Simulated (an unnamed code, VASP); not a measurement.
# Cu: VASP beside the unnamed code

```
Cu
1.0
     2.56651    0.00000    0.00000
     0.00000    2.56651    0.00000
     0.00000    0.00000   27.35790
Cu
4
Direct
  0.25000 0.25000 0.40208
  0.75000 0.75000 0.46652
  0.25000 0.25000 0.53348
  0.75000 0.75000 0.59792
```

Alike in both runs: task single point; functional PBE; k mesh 14 × 14 × 1; occupations fermi-dirac, width 0.1 eV; no spin polarisation.

```csv
,VASP,unnamed code
version,VASP 6.6.1,unnamed code
potentials or method,"VASP PAW PBE potentials, release 64 (Cu), cutoff 520 eV","all-electron LAPW, scalar-relativistic"
```

```csv
,VASP,unnamed code,unnamed code less VASP
rms of the force components (eV/Å),0.013,0.003,-0.0099
```

Atom by atom the forces differ by 0.011 eV/Å (rms over components). The unnamed code ran all-electron here, and VASP with PAW potentials.

Time and hardware:

|  | VASP | unnamed code |
| --- | --- | --- |
| wall time | not given | 126 s |
| run on | 1 core | 1 thread |
| processor | Intel Xeon Platinum 8488C (Sapphire Rapids) | Intel Xeon Platinum 8375C (Ice Lake) |
| launch command | `mpirun -np 1 vasp_std > vasp.out` | `dft run input.yaml --threads 1 --pin off --max-ram 3584MiB --backend cpu --events-out ev --progress --plain --runs-dir out` |

Each run was timed once on a shared host, so it is rough. A run may also have computed things that aren't shown. The unnamed code was a development build. These times show the scale of the cost.
